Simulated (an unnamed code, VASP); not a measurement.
**One calculation of Tc, two programs**

The input INCAR:

```
ALGO = Fast
EDIFF = 1E-7
EDIFFG = -0.005
ENCUT = 600
GGA = PE
IBRION = 2
ISIF = 3
ISMEAR = 0
LASPH = T
LCHARG = F
LREAL = F
LWAVE = F
NELM = 60
NSW = 100
PREC = Accurate
SIGMA = 0.1
```

Contents of KPOINTS:

```
k-points
0
Gamma
  18 18 10
```

POSCAR

```
Tc
1.0
    2.7400000000      0.0000000000      0.0000000000
   -1.3700000000      2.3729096064      0.0000000000
    0.0000000000      0.0000000000      4.3980000000
Tc
2
Direct
    0.3333333333      0.6666666667      0.2500000000
    0.6666666667      0.3333333333      0.7500000000
```

Input for the unnamed code:

```yaml
crystal:
  lattice:
    - [2.74, 0.0, 0.0]
    - [-1.37, 2.3729096064, 0.0]
    - [0.0, 0.0, 4.398]
  atoms:
    - { symbol: Tc, position: [0.3333333333, 0.6666666667, 0.25] }
    - { symbol: Tc, position: [0.6666666667, 0.3333333333, 0.75] }
basis:
  ecutwfc: 600
kpoints:
  mp_grid: { grid: [18, 18, 10] }
hamiltonian:
  xc: pbe
scf:
  occupations: { method: gaussian, width: 0.1 }
output:
  forces: true
  stress: true
  eigenvalues: true
  write_density: true
  write_potential: true
  elf: true
  volumetric_format: npy
relax:
  adjacent_minimum: "off"
  f_tol: 0.005
  max_steps: 80
  cell: { stress_tol: 0.05 }
```

Alike in both runs: task relaxation of cell and atoms; functional PBE; k mesh 18 × 18 × 10; occupations gaussian, width 0.1 eV; no spin polarisation.

|  | VASP | unnamed code |
| --- | --- | --- |
| version | VASP 6.6.1 | unnamed code |
| potentials or method | VASP PAW PBE potentials, release 64 (Tc_pv) | scalar-relativistic, plane waves, PAW |
| plane-wave cutoff (eV) | 600 | 600 |
| valence electrons in the cell | 26 | 30 |

VASP gave:

- gap on the k mesh at the Fermi level, each at its own relaxed structure (eV): none
- relaxed volume (Å³/atom): 14.41
- relaxed length of the cell vector where the two differ most in proportion (Å): 4.399

Question: Which values does the unnamed code return?

Answer: gap on the k mesh at the Fermi level, each at its own relaxed structure (eV): none; relaxed volume (Å³/atom): 14.43; relaxed length of the cell vector where the two differ most in proportion (Å): 4.402.

A gap of «none» marks a metal or a gap that the smearing closes. VASP's potentials hold 26 valence electrons a cell and the unnamed code's 30, so a difference there can come from the potentials and not from the codes.

Cost of the runs:

- unnamed code: 21 s of wall time on 2 threads of an AMD EPYC 7R43 (Zen 3), started by `dft run input.yaml --threads 2 --pin off --max-ram 5120MiB --backend cpu --events-out ev --progress --plain --runs-dir out`.

Each time is that of a single run on a shared host, so it is rough. The unnamed code's time covers its whole relaxation, of 5 steps. The unnamed code was a development build. These times show the scale of the cost.
